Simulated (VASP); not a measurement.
# Si2W (I4/mmm) in VASP: electric field gradients with PBE

Aim: the electric field gradients of Si2W with PBE.

All numbers are computed with VASP 6.6.1; they aren't measurements. Logs are shortened: lines on timing, memory, paths and dates and some standing lists are left out, and cuts for length are marked.

## 1. The cell of the first run

The structure is tetragonal, space group I4/mmm (No. 139). The conventional cell has a = 3.212 Å, b = 3.212 Å, c = 7.880 Å, α = 90.00°, β = 90.00°, γ = 90.00°. Si (site symmetry 4mm) has 9 Si at 2.61 to 3.21 Å and 5 W at 2.62 to 2.64 Å within 3.4 Å. W (site symmetry 4/mmm) has 10 Si at 2.62 to 2.64 Å and 4 W at 3.21 Å within 3.5 Å.

## 2. Electric field gradients, PBE, non-collinear spin, zero start, spin-orbit coupling

Contents of INCAR:

```
SYSTEM = Si2W
  PREC = Accurate
  ENCUT = 520
  EDIFF = 1E-8
  ISMEAR = -1
  SIGMA = 0.05
  LREAL = .FALSE.
  LASPH = .TRUE.
  NELM = 150
  ALGO = Normal
  ISIF = 2
  LWAVE = .FALSE.
  LCHARG = .FALSE.
  MAGMOM = 0 0 0 0 0 0 0 0 0
  LORBIT = 11
  LSORBIT = .TRUE.
  GGA_COMPAT = .FALSE.
  LORBMOM = .TRUE.
  LMAXMIX = 4
  GGA = PE
  LEFG = .TRUE.
  NBANDS = 35
  KPAR = 2
```

Contents of KPOINTS:

```
Automatic mesh
0
G
  14 14 14
  0 0 0
```

Contents of POSCAR:

```
Si2W
1.0
   -1.6060000000      1.6060000000      3.9400000000
    1.6060000000     -1.6060000000      3.9400000000
    1.6060000000      1.6060000000     -3.9400000000
Si W
2 1
Direct
    0.3344497795      0.3344497795      0.0000000000
    0.6655502205      0.6655502205      0.0000000000
    0.0000000000      0.0000000000      0.0000000000
```

Potentials or basis: VASP PAW PBE potentials, release 64 (Si, W_sv).

Started as:

```console
$ cat potpaw_PBE.64/Si/POTCAR potpaw_PBE.64/W_sv/POTCAR > POTCAR
$ mpirun -np 2 vasp_ncl > vasp.out
```

OUTCAR:

```text
SYSTEM = Si2W
   PREC = Accurate
   ENCUT = 520
   EDIFF = 1E-8
   ISMEAR = -1
   LREAL = .FALSE.
   LASPH = .TRUE.
   NELM = 150
   ISIF = 2
   LORBIT = 11
   LSORBIT = .TRUE.
   GGA = PE

 ion  position               nearest neighbor table
   1  0.334  0.334  0.000-   2 2.61   3 2.62   3 2.62   3 2.62   3 2.62   2 2.63   2 2.63   2 2.63
                             2 2.63   3 2.64
   2  0.666  0.666  0.000-   1 2.61   3 2.62   3 2.62   3 2.62   3 2.62   1 2.63   1 2.63   1 2.63
                             1 2.63   3 2.64
   3  0.000  0.000  0.000-   2 2.62   2 2.62   2 2.62   1 2.62   2 2.62   1 2.62   1 2.62   1 2.62
                             1 2.64   2 2.64

  LATTYP: Found a body centered tetragonal cell.
 ALAT       =     3.2120000000
 C/A-ratio  =     2.4533001245

  Lattice vectors:

 A1 = (  -1.6060000000,   1.6060000000,   3.9400000000)
 A2 = (   1.6060000000,  -1.6060000000,   3.9400000000)
 A3 = (   1.6060000000,   1.6060000000,  -3.9400000000)

Analysis of symmetry for initial positions (statically):
=====================================================================
 Subroutine PRICEL returns:
 Original cell was already a primitive cell.

 Routine SETGRP: Setting up the symmetry group for a
 body centered tetragonal supercell.

 Subroutine GETGRP returns: Found 16 space group operations
 (whereof 16 operations were pure point group operations)
 out of a pool of 16 trial point group operations.

The static configuration has the point symmetry D_4h.

Analysis of symmetry for dynamics (positions and initial velocities):
=====================================================================
 Subroutine PRICEL returns:
 Original cell was already a primitive cell.

 Routine SETGRP: Setting up the symmetry group for a
 body centered tetragonal supercell.

 Subroutine GETGRP returns: Found 16 space group operations
 (whereof 16 operations were pure point group operations)
 out of a pool of 16 trial point group operations.

The dynamic configuration has the point symmetry D_4h.

Analysis of structural, dynamic, and magnetic symmetry:
=====================================================================
 Subroutine PRICEL returns:
 Original cell was already a primitive cell.

 Routine SETGRP: Setting up the symmetry group for a
 body centered tetragonal supercell.

 Subroutine GETGRP returns: Found 16 space group operations
 (whereof 16 operations were pure point group operations)
 out of a pool of 16 trial point group operations.

The overall configuration has the point symmetry D_4h.

 Subroutine INISYM returns: Found 16 space group operations
 (whereof 16 operations are pure point group operations),
 and found     1 'primitive' translations

----------------------------------------------------------------------------------------

                                     Primitive cell

  volume of cell :      40.6488

  direct lattice vectors                    reciprocal lattice vectors
    -1.606000000  1.606000000  3.940000000     0.000000000  0.311332503  0.126903553
     1.606000000 -1.606000000  3.940000000     0.311332503  0.000000000  0.126903553
     1.606000000  1.606000000 -3.940000000     0.311332503  0.311332503  0.000000000

  length of vectors
     4.547754611  4.547754611  4.547754611     0.336202973  0.336202973  0.440290648

  position of ions in fractional coordinates (direct lattice)
     0.334449779  0.334449779  0.000000000
     0.665550221  0.665550221  0.000000000
     0.000000000  0.000000000  0.000000000

  ion indices of the primitive-cell ions
   primitive index   ion index
                 1           1
                 2           2
                 3           3

----------------------------------------------------------------------------------------

 KPOINTS: Automatic mesh

Automatic generation of k-mesh.
 Grid dimensions read from file:
 generate k-points for:   14   14   14

 Generating k-lattice:

  Cartesian coordinates                     Fractional coordinates (reciprocal lattice)
     0.000000000  0.022238036  0.009064540     0.071428571  0.000000000  0.000000000
     0.022238036  0.000000000  0.009064540     0.000000000  0.071428571  0.000000000
     0.022238036  0.022238036  0.000000000     0.000000000  0.000000000  0.071428571

  Length of vectors
     0.024014498  0.024014498  0.031449332

  Shift w.r.t. Gamma in fractional coordinates (k-lattice)
     0.000000000  0.000000000  0.000000000

 Subroutine IBZKPT returns following result:
[... 100 lines left out ...]
 E-fermi :  11.9120     XC(G=0): -12.5046

 val. band max:       11.8711573325   @ k =  -0.4286  -0.4286   0.3571
 cond. band min:      11.9177825493   @ k =  -0.4286  -0.4286   0.2857
 fundamental gap:      0.0466252167
 Fermi energy:        11.9119592314

 k-point     1 :       0.0000    0.0000    0.0000
  band No.  band energies     occupation
      1     -61.9915      1.00000
      2     -61.9915      1.00000
      3     -32.1301      1.00000
      4     -32.1301      1.00000
      5     -23.4829      1.00000
      6     -23.4829      1.00000
[... 877 lines left out ...]
     33      18.7798      0.00000
     34      18.7798      0.00000

 [... further k-points ...]

 [bands above 34 left out]

------------------------ aborting loop because EDIFF is reached ----------------------------------------

  FORCE on cell =-STRESS in cart. coord.  units (eV):
  Direction    XX          YY          ZZ          XY          YZ          ZX
  --------------------------------------------------------------------------------------
  -------------------------------------------------------------------------------------
  Total        0.7995901      0.7995901      0.1233885      0.0000000      0.0000000      0.0000000
  in kB       31.5159717     31.5159717      4.8633793      0.0000000      0.0000000      0.0000000
  external PRESSURE =      22.6317742 kB  Pullay stress =       0.0000000 kB

 VOLUME and BASIS-vectors are now :
 -----------------------------------------------------------------------------
  energy-cutoff  :      520.00
  volume of cell :       40.65
      direct lattice vectors                 reciprocal lattice vectors
    -1.606000000  1.606000000  3.940000000     0.000000000  0.311332503  0.126903553
     1.606000000 -1.606000000  3.940000000     0.311332503  0.000000000  0.126903553
     1.606000000  1.606000000 -3.940000000     0.311332503  0.311332503  0.000000000

 POSITION                                       TOTAL-FORCE (eV/Angst)
 -----------------------------------------------------------------------------------
      0.00000      0.00000      2.63546         0.000000      0.000000     -0.013482
      0.00000      0.00000      5.24454         0.000000      0.000000      0.013482
      0.00000      0.00000      0.00000        -0.000000     -0.000000     -0.000000
 -----------------------------------------------------------------------------------
    total drift:                                0.000000     -0.000000      0.000000

  FREE ENERGIE OF THE ION-ELECTRON SYSTEM (eV)
  ---------------------------------------------------
  free  energy   TOTEN  =       -25.5914360375 eV

  energy  without entropy=      -25.5893576721  energy(sigma->0) =      -25.59039685

 Electric field gradients (V/A^2)
---------------------------------------------------------------------
 ion       V_xx      V_yy      V_zz      V_xy      V_xz      V_yz
---------------------------------------------------------------------
   1       4.015     4.015    -8.029    -0.000    -0.000    -0.000
   2       4.015     4.015    -8.029    -0.000    -0.000    -0.000
   3      60.710    60.710  -121.421    -0.000    -0.000    -0.000
---------------------------------------------------------------------

 Electric field gradients after diagonalization (V/A^2)
 (convention: |V_zz| > |V_xx| > |V_yy|)
----------------------------------------------------------------------
 ion       V_xx      V_yy      V_zz     asymmetry (V_yy - V_xx)/ V_zz
----------------------------------------------------------------------
   1       4.015     4.015    -8.029       0.000
   2       4.015     4.015    -8.029       0.000
   3      60.711    60.710  -121.421       0.000
----------------------------------------------------------------------

           NMR quadrupolar parameters

 Cq : quadrupolar parameter    Cq=e*Q*V_zz/h
 eta: asymmetry parameters     (V_yy - V_xx)/ V_zz
 Q  : nuclear electric quadrupole moment in mb (millibarn)
----------------------------------------------------------------------
 ion       Cq(MHz)       eta       Q (mb)
----------------------------------------------------------------------
   1      -0.019       0.000       1.000
   2      -0.019       0.000       1.000
   3      -0.294       0.000       1.000
----------------------------------------------------------------------

 orbital moment (x)

 # of ion     p       d       tot
 ----------------------------------------
  1        -0.000   0.000  -0.000
  2        -0.000   0.000  -0.000
  3         0.000   0.000   0.000
 ----------------------------------------
           -0.000   0.000  -0.000

 orbital moment (y)

 # of ion     p       d       tot
 ----------------------------------------
  1         0.000   0.000   0.000
  2         0.000   0.000   0.000
  3        -0.000   0.000   0.000
 ----------------------------------------
            0.000   0.000   0.000

 orbital moment (z)

 # of ion     p       d       tot
 ----------------------------------------
  1         0.000   0.000   0.000
  2         0.000   0.000   0.000
  3         0.000   0.000   0.000
 ----------------------------------------
            0.000   0.000   0.000

 Spin-Orbit-Coupling matrix elements

 Ion:    1  E_soc:     -0.0010857
 l=   1
     0.0000000    -0.0001525    -0.0002378
    -0.0001525     0.0000000    -0.0001525
    -0.0002378    -0.0001525     0.0000000
 l=   2
     0.0000000     0.0000000     0.0000000     0.0000000     0.0000000
     0.0000000     0.0000000     0.0000000     0.0000000     0.0000000
     0.0000000     0.0000000     0.0000000     0.0000000     0.0000000
     0.0000000     0.0000000     0.0000000     0.0000000     0.0000000
     0.0000000     0.0000000     0.0000000     0.0000000     0.0000000
 l=   3
     0.0000000     0.0000000     0.0000000     0.0000000     0.0000000     0.0000000     0.0000000
     0.0000000     0.0000000     0.0000000     0.0000000     0.0000000     0.0000000     0.0000000
     0.0000000     0.0000000     0.0000000     0.0000000     0.0000000     0.0000000     0.0000000
     0.0000000     0.0000000     0.0000000     0.0000000     0.0000000     0.0000000     0.0000000
[... 29 lines left out ...]
 l=   2
     0.0000000    -0.0060725     0.0000000    -0.0060725    -0.0229602
    -0.0060725     0.0000000    -0.0165952    -0.0065089    -0.0056172
     0.0000000    -0.0165952     0.0000000    -0.0165952     0.0000000
    -0.0060725    -0.0065089    -0.0165952     0.0000000    -0.0056172
    -0.0229602    -0.0056172     0.0000000    -0.0056172     0.0000000
 l=   3
     0.0000000     0.0000000     0.0000000     0.0000000     0.0000000     0.0000000     0.0000000
     0.0000000     0.0000000     0.0000000     0.0000000     0.0000000     0.0000000     0.0000000
     0.0000000     0.0000000     0.0000000     0.0000000     0.0000000     0.0000000     0.0000000
     0.0000000     0.0000000     0.0000000     0.0000000     0.0000000     0.0000000     0.0000000
     0.0000000     0.0000000     0.0000000     0.0000000     0.0000000     0.0000000     0.0000000
     0.0000000     0.0000000     0.0000000     0.0000000     0.0000000     0.0000000     0.0000000
     0.0000000     0.0000000     0.0000000     0.0000000     0.0000000     0.0000000     0.0000000

 total charge

# of ion       s       p       d       tot
------------------------------------------
    1        0.737   0.886   0.000   1.623
    2        0.737   0.886   0.000   1.623
    3        2.313   6.308   3.595  12.215
--------------------------------------------------
tot          3.786   8.080   3.595  15.461

 magnetization (x)

# of ion       s       p       d       tot
------------------------------------------
    1       -0.000   0.000   0.000  -0.000
    2        0.000   0.000   0.000   0.000
    3        0.000   0.000   0.000   0.000
--------------------------------------------------
tot         -0.000   0.000   0.000  -0.000

 magnetization (y)

# of ion       s       p       d       tot
------------------------------------------
    1       -0.000  -0.000   0.000  -0.000
    2       -0.000   0.000   0.000  -0.000
    3       -0.000   0.000  -0.000  -0.000
--------------------------------------------------
tot         -0.000  -0.000  -0.000  -0.000

 magnetization (z)

# of ion       s       p       d       tot
------------------------------------------
    1        0.000   0.000   0.000   0.000
    2        0.000   0.000   0.000   0.000
    3        0.000   0.000   0.000   0.000
--------------------------------------------------
tot          0.000   0.000   0.000   0.000
```

It took 8 min on 2 MPI ranks of AMD EPYC 9R45 (Zen 5), shared host; peak memory 0.69 GiB.

Results:

```
Free energy                                           : -25.5914 eV
Pressure                                              : 2.3 GPa
Largest force                                         : 0.013 eV/Å
Net moment                                            : 0.00 μB per cell
Largest electric field gradient by atom               : Si -8.0; W -121.4 V/Å²
Valence electrons inside the program's atomic spheres : Si 1.62; W 12.21
```

Forces on the atoms (eV/Å):
```
Si   0.000  0.000 -0.013
Si   0.000  0.000  0.013
W    0.000  0.000  0.000
```

Moments on the atoms (μB; x, y, z):
```
Si  0.00 0.00 0.00
Si  0.00 0.00 0.00
W   0.00 0.00 0.00
```

Electric field gradients, principal values (V/Å²):
```
atom   least  middle  greatest (by size)
1 Si   4.015   4.015              -8.029
2 Si   4.015   4.015              -8.029
 3 W  60.710  60.711            -121.421
```

Caveat: without QUAD_EFG the Cq values of the log hold for a quadrupole moment of 1 mb, not for the nuclei.
